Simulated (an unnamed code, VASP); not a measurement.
Sb8H in VASP and in the unnamed code

```
Sb H
1.0
     6.22103    0.00000    0.00000
     0.00000    6.22103    0.00000
     0.00000    0.00000    6.22103
Sb H
8 1
Cartesian
  -0.0055 -0.0055 -0.0055
  -0.0055 -0.0055 3.1160
  -0.0055 3.1160 -0.0055
  -0.0055 3.1160 3.1160
  3.1160 -0.0055 -0.0055
  3.1160 -0.0055 3.1160
  3.1160 3.1160 -0.0055
  3.1160 3.1160 3.1160
  1.5553 1.5553 1.5553
```

Alike in both runs: functional PBE; k mesh 6 × 6 × 6; occupations gaussian, width 0.1 eV; no spin polarisation.

The unnamed code relaxed the structure, and its values are those at the end. VASP's run is a single point on that final structure, the one shown.

```csv
,VASP,unnamed code
version,VASP 6.6.1,unnamed code
potentials or method,"VASP PAW PBE potentials, release 64 (Sb, H)","scalar-relativistic, plane waves, PAW"
plane-wave cutoff (eV),520,420
valence electrons in the cell,41,121
```

The unnamed code gave:

```
gap on the k mesh at the Fermi level (eV) : none
pressure (GPa)                            : 0.0
rms of the force components (eV/Å)        : 0.005
```

Task: Which values does VASP return?

Result: gap on the k mesh at the Fermi level (eV): none; pressure (GPa): 0.0; rms of the force components (eV/Å): 0.009.

A gap of «none» marks a metal or a gap that the smearing closes. The functional is the same, so the differences come from potentials, cutoffs and numerics. VASP's potentials hold 41 valence electrons a cell and the unnamed code's 121, so a difference there can come from the potentials and not from the codes.

Neither program's run includes spin-orbit coupling.

Cost of the runs:

|  | VASP | unnamed code |
| --- | --- | --- |
| wall time | not given | 32 s |
| run on | 1 core | 2 threads |
| processor | AMD EPYC 9R45 (Zen 5) | Intel Xeon Platinum 8581C (Emerald Rapids) |
| launch command | `mpirun -np 1 vasp_std > vasp.out` | `dft run input.yaml --threads 2 --pin off --max-ram 5120MiB --backend cpu --events-out ev --progress --plain --runs-dir out` |

Each run was timed once on a host shared with other jobs, which can slow it. The unnamed code's time covers its whole relaxation, of 4 steps. The unnamed code was a development build.
